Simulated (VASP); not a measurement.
# NbH8 (I4/mmm) in VASP: further runs, part 2 of 2

VASP 6.6.1.

**4. Relaxation of cell and atoms, PBE**

This run uses another cell than the first one, of 8.18 Å³/atom.

The input, INCAR:

```
SYSTEM = NbH8
PREC = Accurate
ENCUT = 600
EDIFF = 1E-6
ISMEAR = 0
SIGMA = 0.1
LREAL = .False.
LASPH = .True.
NELM = 80
ALGO = Fast
ISIF = 3
LWAVE = .False.
LCHARG = .False.
GGA = PE
IBRION = 2
NSW = 90
EDIFFG = -0.04
```

The input, KPOINTS:

```
Automatic mesh
0
Gamma
  6 6 6
  0 0 0
```

The input, POSCAR:

```
NbH8
1.0
   -3.3979383300      3.3979383300      1.5930901700
    3.3979383300     -3.3979383300      1.5930901700
    3.3979383300      3.3979383300     -1.5930901700
Nb H
1 8
Direct
    0.0000000000      0.0000000000      0.0000000000
    0.3330000000      0.3330000000      0.6660000100
    0.3330000000      0.6670000000      0.0000000000
    0.6670000000      0.6670000000      0.3339999900
    0.6670000000      0.3330000000      0.0000000000
    0.0000000000      0.3269999900      0.3269999900
    0.3269999900      0.0000000000      0.3269999900
    0.0000000000      0.6730000100      0.6730000100
    0.6730000100      0.0000000000      0.6730000100
```

Started as:

```bash
$ cat potpaw_PBE.64/Nb_sv/POTCAR potpaw_PBE.64/H/POTCAR > POTCAR
$ mpirun -np 1 vasp_std > vasp.out
```

Run time: 25 min. Hardware: 1 thread of Oxide Virtual Turin-like, shared host; peak memory 0.25 GiB.

It converged, with:

| Quantity | Value |
| --- | --- |
| Free energy | -32.1951 eV |
| Relaxed volume | 8.37 Å³/atom |
| Relaxed cell | a = 5.348 Å, b = 5.348 Å, c = 5.348 Å, α = 94.02°, β = 94.02°, γ = 149.30° |
| Space group after relaxing (to 0.1 Å) | I4/mmm (No. 139) |
| Energy gained by relaxing | 319.6 meV/atom |
| Ionic steps | 20 |
| Pressure after relaxing | -0.1 GPa |
| Largest force after relaxing | 0.012 eV/Å |
| Band gap on the k mesh | zero (an odd number of electrons rules out a gap without spin polarisation) |

Forces in eV/Å, atoms in the order of the input:
```
Nb   0.000  0.000  0.000
H   -0.008 -0.008  0.000
H    0.008 -0.008  0.000
H    0.008  0.008  0.000
H   -0.008  0.008  0.000
H    0.010  0.000  0.000
H    0.000  0.010  0.000
H   -0.010  0.000  0.000
H    0.000 -0.010  0.000
```

Stress tensor (GPa, compression positive):
```
-0.18  0.00  0.00
 0.00 -0.18  0.00
 0.00  0.00  0.07
```

The path:
```
step  energy change (eV)  largest force (eV/Å)  pressure (GPa)  volume (Å³)
   1              0.0000                1.3251          -23.54        73.58
   2             -2.0308                0.8945          -13.84        61.51
   3             -2.5701                0.3015            0.92        54.10
   4             -2.5711                0.2515            2.09        53.65
   5             -2.6001                0.2097            2.32        54.18
   6             -2.6626                0.0521            3.03        55.78
   7             -2.6623                0.3765            5.21        59.08
   8             -2.6844                0.1412            4.03        57.40
   9             -2.7064                0.1020            3.05        58.31
  10             -2.7454                0.0846            0.88        60.64
  11             -2.7648                0.2703           -2.63        65.47
  12             -2.7932                0.2676           -2.32        66.76
  13             -2.8475                0.2004           -0.83        70.62
  14             -2.8176                0.3420            3.08        78.32
  15             -2.8570                0.2589            0.82        73.39
  16             -2.8728                0.0847           -0.26        75.40
  17             -2.8734                0.0438           -0.50        75.89
  18             -2.8753                0.0449           -0.06        75.51
  19             -2.8755                0.0453            0.15        75.34
  20             -2.8763                0.0118           -0.10        75.30
```

Final structure:
```
Nb H
1.0
    -3.64643    3.64643    1.41583
     3.64643   -3.64643    1.41583
     3.64643    3.64643   -1.41583
Nb H
1 8
Direct
  0.00000 0.00000 0.00000
  0.36445 0.36445 0.72891
  0.36445 0.63555 0.00000
  0.63555 0.63555 0.27109
  0.63555 0.36445 0.00000
  0.00000 0.25280 0.25280
  0.25280 0.00000 0.25280
  0.00000 0.74720 0.74720
  0.74720 0.00000 0.74720
```

Levels at points of the mesh, in eV from the Fermi level:
```csv
k point,band 6,band 7,band 8,band 9,band 10,band 11,band 12,band 13,band 14,band 15
"(0.00, 0.00, 0.00)",-3.39,-3.39,-3.13,-3.01,-2.74,2.59,2.59,3.33,3.33,4.71
"(0.50, 0.00, 0.00)",-4.47,-3.22,-2.82,-2.38,-0.29,-0.22,1.60,1.63,6.39,7.29
"(0.50, 0.50, 0.00)",-4.86,-3.53,-3.11,-2.73,-2.05,1.75,3.32,3.36,3.54,6.41
"(0.50, 0.50, 0.50)",-4.54,-4.54,-4.10,-2.23,-1.74,3.24,3.24,3.36,3.36,4.31
```

Caveat: the k points lie up to 0.40 Å⁻¹ apart in the final cell, too coarse for converged energies and pressures of a metal; an odd number of electrons without spin polarisation forces a metal; a magnetic or distorted state may lie lower.

**5. Single point, PBE, collinear spin**

The input, INCAR:

```
PREC = Accurate ; ENCUT = 520
EDIFF = 1E-6 ; ISMEAR = 0
SIGMA = 0.1 ; LREAL = F
LASPH = T ; NELM = 150
ALGO = Normal ; ISIF = 2
LWAVE = F ; LCHARG = T
ISPIN = 2 ; MAGMOM = 1 0 0 0 0 0 0 0 0
LORBIT = 11 ; LMAXMIX = 4
GGA = PE ; LELF = T
LVHAR = T ; NBANDS = 24
```

The input, KPOINTS:

```
regular mesh
0
Gamma
  6 6 6
```

The input, POSCAR:

```
NbH8
1.0
   -3.5157193821      3.5157193821      1.4183504083
    3.5157193821     -3.5157193821      1.4183504083
    3.5157193821      3.5157193821     -1.4183504083
Nb H
1 8
Direct
    0.0000000000      0.0000000000      0.0000000000
    0.3600003208      0.3600003208      0.7200006416
    0.3600003208      0.6399996792      0.0000000000
    0.6399996792      0.6399996792      0.2799993584
    0.6399996792      0.3600003208      0.0000000000
    0.0000000000      0.2629883511      0.2629883511
    0.2629883511      0.0000000000      0.2629883511
    0.0000000000      0.7370116489      0.7370116489
    0.7370116489      0.0000000000      0.7370116489
```

Started as:

```bash
$ cat potpaw_PBE.64/Nb_sv/POTCAR potpaw_PBE.64/H/POTCAR > POTCAR
$ mpirun -np 1 vasp_std > vasp.out
```

It took 3.8 min on 1 thread of Oxide Virtual Turin-like, shared host; peak memory 0.28 GiB.

The run converged. Its results:

```
Free energy                                           : -32.1970 eV
Pressure                                              : -0.1 GPa
Largest force                                         : 0.020 eV/Å
Net moment                                            : 0.00 μB per cell
Valence electrons inside the program's atomic spheres : Nb 10.78; H 0.48, 0.47 (each value once)
```

Forces in eV/Å, atoms in the order of the input:
```
Nb   0.000  0.000  0.000
H    0.004  0.004  0.000
H   -0.004  0.004  0.000
H   -0.004 -0.004  0.000
H    0.004 -0.004  0.000
H   -0.020  0.000  0.000
H    0.000 -0.020  0.000
H    0.020  0.000  0.000
H    0.000  0.020  0.000
```

Stress tensor (GPa, compression positive):
```
-0.17  0.00  0.00
 0.00 -0.17  0.00
 0.00  0.00  0.02
```

Levels at points of the mesh, in eV from the Fermi level:
Spin up:
```tsv
k point	band 7	band 8	band 9	band 10	band 11	band 12	band 13	band 14
(0.00, 0.00, 0.00)	-3.23	-3.18	-2.99	-2.83	2.56	2.56	3.28	3.28
(0.50, 0.00, 0.00)	-3.32	-2.79	-2.39	-0.39	-0.26	1.57	1.73	6.29
(0.50, 0.50, 0.00)	-3.52	-2.85	-2.80	-1.94	1.51	3.27	3.33	3.66
(0.50, 0.50, 0.50)	-4.70	-4.30	-2.16	-1.57	3.32	3.32	3.33	3.33
```
Spin down:
| k point | band 8 | band 9 | band 10 | band 11 | band 12 | band 13 |
| --- | --- | --- | --- | --- | --- | --- |
| (0.00, 0.00, 0.00) | -3.18 | -2.99 | -2.83 | 2.56 | 2.56 | 3.28 |
| (0.50, 0.00, 0.00) | -2.79 | -2.39 | -0.39 | -0.26 | 1.57 | 1.73 |
| (0.50, 0.50, 0.00) | -2.85 | -2.80 | -1.94 | 1.51 | 3.27 | 3.33 |
| (0.50, 0.50, 0.50) | -4.30 | -2.16 | -1.57 | 3.32 | 3.32 | 3.33 |

Caveat: the k points lie up to 0.40 Å⁻¹ apart.

**6. Overview**

```csv
task,spin,cell,cutoff (eV),gap on the mesh (eV),pressure (GPa),largest force (eV/Å)
single point,off,"a = 5.170 Å, angles 94.3, 94.3, 148.2°, 9 atoms, atomic positions A",520,none,-0.1,0.02
single point,off,"a = 5.063 Å, angles 95.7, 95.7, 143.3°, 9 atoms, atomic positions B",520,none,-23.6,1.33
relaxation of cell and atoms,off,"relaxed from a = 5.063 Å, angles 95.7, 95.7, 143.3°, 9 atoms, atomic positions B",600,none,-0.1,0.01
single point,collinear,"a = 5.170 Å, angles 94.3, 94.3, 148.2°, 9 atoms, atomic positions A",520,none,-0.1,0.02
```

Alike in all rows: level PBE; potentials or basis VASP PAW PBE potentials, release 64 (Nb_sv, H); k mesh 6 × 6 × 6; smearing gaussian 0.1 eV.

Caveats: all runs use coarse meshes; an odd number of electrons without spin polarisation forces a metal (at least some runs); a magnetic or distorted state may lie lower (at least some runs).

Absolute energies hang on the potentials; compare differences alone.
